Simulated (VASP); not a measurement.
# Nb (I4/mmm) in VASP: a series of runs, part 2 of 2

VASP 6.6.1. Earlier steps stand in the parts before.

## Step 3: Electric field gradients, PBEsol (equal xx and yy strain of -3 %)

Contents of INCAR:

```
SYSTEM = Nb
PREC     = Accurate       ! precision mode
ENCUT    = 400            ! plane-wave cutoff, eV
EDIFF    = 1E-8           ! SCF threshold, eV
ISMEAR   = -1             ! smearing method
SIGMA    = 0.08           ! smearing width, eV
LREAL    = .FALSE.        ! projectors in reciprocal space
LASPH    = .TRUE.         ! aspherical terms in the spheres
NELM     = 120            ! most SCF steps
ALGO     = Normal         ! electronic algorithm
ISIF     = 2              ! what is computed and relaxed
LWAVE    = .FALSE.        ! write WAVECAR
LCHARG   = .FALSE.        ! write CHGCAR
GGA      = PS             ! functional
LEFG     = .TRUE.       
NBANDS   = 12             ! bands
GGA_COMPAT= .FALSE.
```

Contents of KPOINTS:

```
regular mesh
0
G
  13 13 13
  0 0 0
```

Contents of POSCAR:

```
Nb
1.0
    0.0000000000      2.0515500000      2.1150000000
    2.0515500000      0.0000000000      2.1150000000
    2.0515500000      2.0515500000      0.0000000000
Nb
1
Direct
    0.0000000000      0.0000000000      0.0000000000
```

Potentials or basis: VASP PAW PBE potentials, release 64 (Nb_sv).

Started as:

```bash
$ cat potpaw_PBE.64/Nb_sv/POTCAR > POTCAR
$ mpirun -np 1 vasp_std > vasp.out
```

OUTCAR:

```text
SYSTEM = Nb
   PREC = Accurate
   ENCUT = 400
   EDIFF = 1E-8
   ISMEAR = -1
   LREAL = .FALSE.
   LASPH = .TRUE.
   NELM = 120
   ISIF = 2
   GGA = PS

 ion  position               nearest neighbor table
   1  0.000  0.000  0.000-

  LATTYP: Found a body centered tetragonal cell.
 ALAT       =     2.9013298339
 C/A-ratio  =     1.4579521262

  Lattice vectors:

 A1 = (  -2.0515500000,   0.0000000000,   2.1150000000)
 A2 = (   2.0515500000,   0.0000000000,   2.1150000000)
 A3 = (   0.0000000000,   2.0515500000,  -2.1150000000)

Analysis of symmetry for initial positions (statically):
=====================================================================
 Subroutine PRICEL returns:
 Original cell was already a primitive cell.

 Routine SETGRP: Setting up the symmetry group for a
 body centered tetragonal supercell.

 Subroutine GETGRP returns: Found 16 space group operations
 (whereof 16 operations were pure point group operations)
 out of a pool of 16 trial point group operations.
[... 540 lines left out ...]
 -----------------------------------------------------------------------------
  energy-cutoff  :      400.00
  volume of cell :       17.80
      direct lattice vectors                 reciprocal lattice vectors
     0.000000000  2.051550000  2.115000000    -0.243718164  0.243718164  0.236406619
     2.051550000  0.000000000  2.115000000     0.243718164 -0.243718164  0.236406619
     2.051550000  2.051550000  0.000000000     0.243718164  0.243718164 -0.236406619

 POSITION                                       TOTAL-FORCE (eV/Angst)
 -----------------------------------------------------------------------------------
      0.00000      0.00000      0.00000         0.000000     -0.000000      0.000000
 -----------------------------------------------------------------------------------
    total drift:                                0.000000      0.000000      0.000000

  FREE ENERGIE OF THE ION-ELECTRON SYSTEM (eV)
  ---------------------------------------------------
  free  energy   TOTEN  =       -10.6202933428 eV

  energy  without entropy=      -10.5882724188  energy(sigma->0) =      -10.60428288

 Electric field gradients (V/A^2)
---------------------------------------------------------------------
 ion       V_xx      V_yy      V_zz      V_xy      V_xz      V_yz
---------------------------------------------------------------------
   1       9.923     9.923   -19.846     0.001     0.000     0.000
---------------------------------------------------------------------

 Electric field gradients after diagonalization (V/A^2)
 (convention: |V_zz| > |V_xx| > |V_yy|)
----------------------------------------------------------------------
 ion       V_xx      V_yy      V_zz     asymmetry (V_yy - V_xx)/ V_zz
----------------------------------------------------------------------
   1       9.923     9.922   -19.846       0.000
----------------------------------------------------------------------

           NMR quadrupolar parameters

 Cq : quadrupolar parameter    Cq=e*Q*V_zz/h
 eta: asymmetry parameters     (V_yy - V_xx)/ V_zz
 Q  : nuclear electric quadrupole moment in mb (millibarn)
----------------------------------------------------------------------
 ion       Cq(MHz)       eta       Q (mb)
----------------------------------------------------------------------
   1      -0.048       0.000       1.000
----------------------------------------------------------------------
```

OSZICAR:

```text
N       E                     dE             d eps       ncg     rms          rms(c)
DAV:   1     0.941384218576E+02    0.94138E+02   -0.63028E+03  4768   0.887E+02
DAV:   2    -0.766773564781E+01   -0.10181E+03   -0.98371E+02  5264   0.334E+02
DAV:   3    -0.109421218133E+02   -0.32744E+01   -0.31640E+01  6728   0.521E+01
DAV:   4    -0.111117554152E+02   -0.16963E+00   -0.16885E+00  6380   0.112E+01
DAV:   5    -0.111179384442E+02   -0.61830E-02   -0.61794E-02  6896   0.177E+00    0.769E+00
DAV:   6    -0.106772246128E+02    0.44071E+00   -0.65516E-01  7360   0.958E+00    0.274E+00
DAV:   7    -0.106173411667E+02    0.59883E-01   -0.20405E-01  7740   0.521E+00    0.974E-01
DAV:   8    -0.106202472323E+02   -0.29061E-02   -0.11866E-02  5552   0.140E+00    0.469E-02
DAV:   9    -0.106202855729E+02   -0.38341E-04   -0.59131E-04  7716   0.235E-01    0.264E-02
DAV:  10    -0.106202963270E+02   -0.10754E-04   -0.11473E-05  5648   0.402E-02    0.981E-03
DAV:  11    -0.106202934259E+02    0.29012E-05   -0.38463E-06  6080   0.289E-02    0.195E-03
DAV:  12    -0.106202933788E+02    0.47105E-07   -0.26476E-07  7264   0.472E-03    0.418E-04
DAV:  13    -0.106202933386E+02    0.40136E-07   -0.42546E-09  4348   0.791E-04    0.772E-05
DAV:  14    -0.106202933428E+02   -0.41553E-08   -0.18389E-09  3488   0.411E-04
   1 F= -.10620293E+02 E0= -.10604283E+02  d E =-.320209E-01
```

stdout:

```text
POSCAR found type information on POSCAR Nb
 POSCAR found :  1 types and       1 ions
 scaLAPACK will be used
 -----------------------------------------------------------------------------
|                                                                             |
|                                                                             |
|     You enforced a specific xc type in the INCAR file but a different       |
|     I HOPE YOU KNOW WHAT YOU ARE DOING!                                     |
|                                                                             |
 -----------------------------------------------------------------------------

 LDA part: xc-table for (Slater+PW92), standard interpolation
 POSCAR, INCAR and KPOINTS ok, starting setup
 FFT: planning ... GRIDC
 FFT: planning ... GRID_SOFT
 FFT: planning ... GRID
 WAVECAR not read
 entering main loop
ion   1
```

Run time: 42 s. Hardware: 1 thread of Intel Xeon (Emerald Rapids), shared host; peak memory 0.14 GiB.

Results:

- Free energy: -10.6203 eV
- Pressure: 2.5 GPa
- Band gap on the k mesh: zero (an odd number of electrons rules out a gap without spin polarisation)
- Largest electric field gradient by atom: Nb -19.8 V/Å²

Stress tensor (GPa, compression positive):
```
-0.45  0.00  0.00
 0.00 -0.45  0.00
 0.00  0.00  8.32
```

Levels at points of the mesh, in eV from the Fermi level:
```tsv
k point	band 3	band 4	band 5	band 6	band 7	band 8	band 9	band 10
(0.00, 0.00, 0.00)	-29.92	-29.92	-6.34	-0.16	0.22	0.22	2.60	3.13
```

Electric field gradients, principal values (V/Å²):
```csv
atom,least,middle,greatest (by size)
1 Nb,9.922,9.923,-19.846
```

Caveat: the cell differs from its parent crystal (equal xx and yy strain of -3 %); the stress differs along the axes, from -0 to 8 GPa; without QUAD_EFG the Cq values of the log hold for a quadrupole moment of 1 mb, not for the nuclei; the PAW data sets were made with another functional, which shifts forces and pressure a little.

## Step 4: Electric field gradients, PBEsol (equal xx and yy strain of +1 %)

Contents of INCAR:

```
SYSTEM = Nb
PREC = Accurate
ENCUT = 400
EDIFF = 1E-8
ISMEAR = -1
SIGMA = 0.08
LREAL = .False.
LASPH = .True.
NELM = 120
ALGO = Normal
ISIF = 2
LWAVE = .False.
LCHARG = .False.
GGA = PS
LEFG = .True.
NBANDS = 12
GGA_COMPAT = .False.
```

Contents of KPOINTS:

```
regular mesh
0
Gamma
  13 13 13
  0 0 0
```

Contents of POSCAR:

```
Nb
1.0
    0.0000000000      2.1361500000      2.1150000000
    2.1361500000      0.0000000000      2.1150000000
    2.1361500000      2.1361500000      0.0000000000
Nb
1
Direct
    0.0000000000      0.0000000000      0.0000000000
```

Potentials or basis: VASP PAW PBE potentials, release 64 (Nb_sv).

Started as:

```bash
$ cat potpaw_PBE.64/Nb_sv/POTCAR > POTCAR
$ mpirun -np 1 vasp_std > vasp.out
```

OUTCAR:

```text
SYSTEM = Nb
   PREC = Accurate
   ENCUT = 400
   EDIFF = 1E-8
   ISMEAR = -1
   LREAL = .False.
   LASPH = .True.
   NELM = 120
   ISIF = 2
   GGA = PS

 ion  position               nearest neighbor table
   1  0.000  0.000  0.000-

  LATTYP: Found a body centered tetragonal cell.
 ALAT       =     3.0209723013
 C/A-ratio  =     1.4002114479

  Lattice vectors:

 A1 = (   0.0000000000,  -2.1361500000,  -2.1150000000)
 A2 = (   0.0000000000,   2.1361500000,  -2.1150000000)
 A3 = (   2.1361500000,   0.0000000000,   2.1150000000)

Analysis of symmetry for initial positions (statically):
=====================================================================
 Subroutine PRICEL returns:
 Original cell was already a primitive cell.

 Routine SETGRP: Setting up the symmetry group for a
 body centered tetragonal supercell.

[... 541 lines left out ...]

 VOLUME and BASIS-vectors are now :
 -----------------------------------------------------------------------------
  energy-cutoff  :      400.00
  volume of cell :       19.30
      direct lattice vectors                 reciprocal lattice vectors
     0.000000000  2.136150000  2.115000000    -0.234065960  0.234065960  0.236406619
     2.136150000  0.000000000  2.115000000     0.234065960 -0.234065960  0.236406619
     2.136150000  2.136150000  0.000000000     0.234065960  0.234065960 -0.236406619

 POSITION                                       TOTAL-FORCE (eV/Angst)
 -----------------------------------------------------------------------------------
      0.00000      0.00000      0.00000         0.000000     -0.000000      0.000000
 -----------------------------------------------------------------------------------
    total drift:                                0.000000      0.000000      0.000000

  FREE ENERGIE OF THE ION-ELECTRON SYSTEM (eV)
  ---------------------------------------------------
  free  energy   TOTEN  =       -10.5787438273 eV

  energy  without entropy=      -10.5455304848  energy(sigma->0) =      -10.56213716

 Electric field gradients (V/A^2)
---------------------------------------------------------------------
 ion       V_xx      V_yy      V_zz      V_xy      V_xz      V_yz
---------------------------------------------------------------------
   1      -2.846    -2.846     5.691    -0.000    -0.000    -0.000
---------------------------------------------------------------------

 Electric field gradients after diagonalization (V/A^2)
 (convention: |V_zz| > |V_xx| > |V_yy|)
----------------------------------------------------------------------
 ion       V_xx      V_yy      V_zz     asymmetry (V_yy - V_xx)/ V_zz
----------------------------------------------------------------------
   1      -2.846    -2.845     5.691       0.000
----------------------------------------------------------------------

           NMR quadrupolar parameters

 Cq : quadrupolar parameter    Cq=e*Q*V_zz/h
 eta: asymmetry parameters     (V_yy - V_xx)/ V_zz
 Q  : nuclear electric quadrupole moment in mb (millibarn)
----------------------------------------------------------------------
 ion       Cq(MHz)       eta       Q (mb)
----------------------------------------------------------------------
   1       0.014       0.000       1.000
----------------------------------------------------------------------
```

OSZICAR:

```text
N       E                     dE             d eps       ncg     rms          rms(c)
DAV:   1     0.941308966649E+02    0.94131E+02   -0.62797E+03  4752   0.878E+02
DAV:   2    -0.760129861896E+01   -0.10173E+03   -0.98258E+02  5412   0.331E+02
DAV:   3    -0.109801988114E+02   -0.33789E+01   -0.32711E+01  6696   0.521E+01
DAV:   4    -0.111595418560E+02   -0.17934E+00   -0.17844E+00  6284   0.115E+01
DAV:   5    -0.111666844222E+02   -0.71426E-02   -0.71370E-02  7004   0.185E+00    0.691E+00
DAV:   6    -0.106463466885E+02    0.52034E+00   -0.78305E-01  7340   0.101E+01    0.238E+00
DAV:   7    -0.105769742845E+02    0.69372E-01   -0.21766E-01  7740   0.519E+00    0.987E-01
DAV:   8    -0.105787118905E+02   -0.17376E-02   -0.11566E-02  5644   0.139E+00    0.521E-02
DAV:   9    -0.105787354760E+02   -0.23586E-04   -0.57835E-04  7704   0.246E-01    0.191E-02
DAV:  10    -0.105787449739E+02   -0.94979E-05   -0.92451E-06  5656   0.379E-02    0.700E-03
DAV:  11    -0.105787438212E+02    0.11526E-05   -0.39862E-06  7552   0.245E-02    0.210E-03
DAV:  12    -0.105787438273E+02   -0.60541E-08   -0.88347E-08  5984   0.335E-03
   1 F= -.10578744E+02 E0= -.10562137E+02  d E =-.332133E-01
```

Run time: 25 s. Hardware: 1 thread of Intel Xeon 8481C, shared host; peak memory 0.14 GiB.

What came out:

```
Free energy                             : -10.5787 eV
Pressure                                : -10.4 GPa
Band gap on the k mesh                  : zero (an odd number of electrons rules out a gap without spin polarisation)
Largest electric field gradient by atom : Nb +5.7 V/Å²
```

Stress tensor (GPa, compression positive):
```
 -9.55   0.00   0.00
  0.00  -9.55   0.00
  0.00   0.00 -11.98
```

Levels at points of the mesh, in eV from the Fermi level:
```tsv
k point	band 4	band 5	band 6	band 7	band 8	band 9
(0.00, 0.00, 0.00)	-30.17	-6.14	0.10	0.10	0.21	2.56
```

Electric field gradients, principal values (V/Å²):
```tsv
atom	least	middle	greatest (by size)
1 Nb	-2.845	-2.846	5.691
```

Caveat: the cell differs from its parent crystal (equal xx and yy strain of +1 %); the cell stands under tension; without QUAD_EFG the Cq values of the log hold for a quadrupole moment of 1 mb, not for the nuclei; the PAW data sets were made with another functional, which shifts forces and pressure a little.

## Step 5: Summary

```tsv
cell	gap on the mesh (eV)	pressure (GPa)
a = 2.976, b = 2.976, c = 2.991 Å, angles 59.8, 59.8, 60.3°, 1 atom	none	-6.0
a = 2.947, b = 2.947, c = 2.901 Å, angles 60.5, 60.5, 59.0°, 1 atom	none	2.5
a = 3.006, b = 3.006, c = 3.021 Å, angles 59.8, 59.8, 60.3°, 1 atom	none	-10.4
```

Alike in all rows: task electric field gradients; level PBEsol; potentials or basis VASP PAW PBE potentials, release 64 (Nb_sv); no spin polarisation; k mesh 13 × 13 × 13; cutoff (eV) 400; smearing fermi-dirac 0.08 eV.

Caveats: the PAW data sets were made with another functional, which shifts forces and pressure a little; the cell stands under tension (at least some runs); the stress differs along the axes, from -0 to 8 GPa (at least some runs).

Absolute energies hang on the potentials; compare differences alone.
